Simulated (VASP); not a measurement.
Wanted: the native input for a VASP 6.6.1 run.

```
Task                   : relaxation of shape and atoms at fixed volume
Functional             : PBE
Potentials or basis    : VASP PAW PBE potentials, release 64 (Rh_pv)
Cutoff                 : 500 eV
k mesh                 : 17 × 17 × 15
Occupations            : fermi-dirac, width 0.1 eV
Spin                   : no spin polarisation
Dipole correction      : no
Further INCAR settings : ALGO = Normal; EDIFF = 1e-07; IBRION = 2; EDIFFG = -0.005; NSW = 50; ISIF = 4
```

The structure of Rh lies in POSCAR:

```
Rh
1.0
    2.3204428710      0.0000000000      0.0000000000
   -1.1602214355      2.0095624743      0.0000000000
    0.0000000000      0.0000000000      2.2386504710
Rh
1
Direct
    0.0000000000      0.0000000000      0.0000000000
```

This isn't the form of Rh at room conditions, which is fcc.

The input as run:

INCAR

```
PREC = Accurate ; ENCUT = 500
EDIFF = 1E-7 ; ISMEAR = -1
SIGMA = 0.1 ; LREAL = False
LASPH = True ; NELM = 120
ALGO = Normal ; ISIF = 4
LWAVE = False ; LCHARG = False
GGA = PE ; IBRION = 2
NSW = 50 ; EDIFFG = -0.005
GGA_COMPAT = False ; NELMIN = 4
```

KPOINTS

```
regular mesh
0
Gamma
  17 17 15
```

Potentials or basis: VASP PAW PBE potentials, release 64 (Rh_pv).

Launch:

```console
$ cat potpaw_PBE.64/Rh_pv/POTCAR > POTCAR
$ mpirun -np 1 vasp_std > vasp.out
```

It gave:

| Quantity | Value |
| --- | --- |
| Energy gained by relaxing | 9.6 meV/atom |
| Ionic steps | 4 |
| Pressure after relaxing | 210.3 GPa |
| Band gap on the k mesh | zero (an odd number of electrons rules out a gap without spin polarisation) |

Run time: 57 s on 1 thread of Intel Xeon 8481C, with other jobs on the host, peak memory 0.14 GiB.
